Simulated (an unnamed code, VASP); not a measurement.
**Two plane-wave programs on TaMn2N3**

```
Ta Mn N
1.0
     5.78336    0.00000    0.00000
    -2.89168    5.00854    0.00000
     0.00000    0.00000    2.69316
Ta Mn N
1 2 3
Direct
  0.00000 0.00000 0.50000
  0.33333 0.66667 0.50000
  0.66667 0.33333 0.50000
  0.50000 0.00000 0.50000
  0.00000 0.50000 0.50000
  0.50000 0.50000 0.50000
```

Alike in both runs: functional PBE; k mesh 6 × 6 × 14; occupations gaussian, width 0.1 eV; no spin polarisation.

The unnamed code relaxed the structure, and its values are those at the end. VASP's run is a single point on that final structure, the one shown.

```csv
,VASP,unnamed code
version,VASP 6.6.1,unnamed code
potentials or method,"VASP PAW PBE potentials, release 64 (Ta_sv_GW, Mn_sv, N)","scalar-relativistic, plane waves, PAW"
plane-wave cutoff (eV),700,420
valence electrons in the cell,58,58
```

The unnamed code gave:

- gap on the k mesh at the Fermi level (eV): none
- pressure (GPa): 0.0

Task: Estimate VASP's values.

Result: gap on the k mesh at the Fermi level (eV): none; pressure (GPa): -0.4.

A gap of «none» marks a metal or a gap that the smearing closes. The functional is the same, so the differences come from potentials, cutoffs and numerics.

Neither program's run includes spin-orbit coupling.

Time and hardware:

|  | unnamed code | VASP |
| --- | --- | --- |
| wall time | 58 s | not given |
| run on | 1 thread | 1 core |
| processor | Arm Neoverse V2 | Intel Xeon 6975P-C (Granite Rapids) |
| launch command | `dft run input.yaml --threads 1 --pin off --max-ram 2560MiB --backend cpu --events-out ev --progress --plain --runs-dir out` | `mpirun -np 1 vasp_std > vasp.out` |

Each time is that of a single run on a host shared with other jobs, which can slow it. The unnamed code's time covers its whole relaxation, of 7 steps. The unnamed code was a development build.
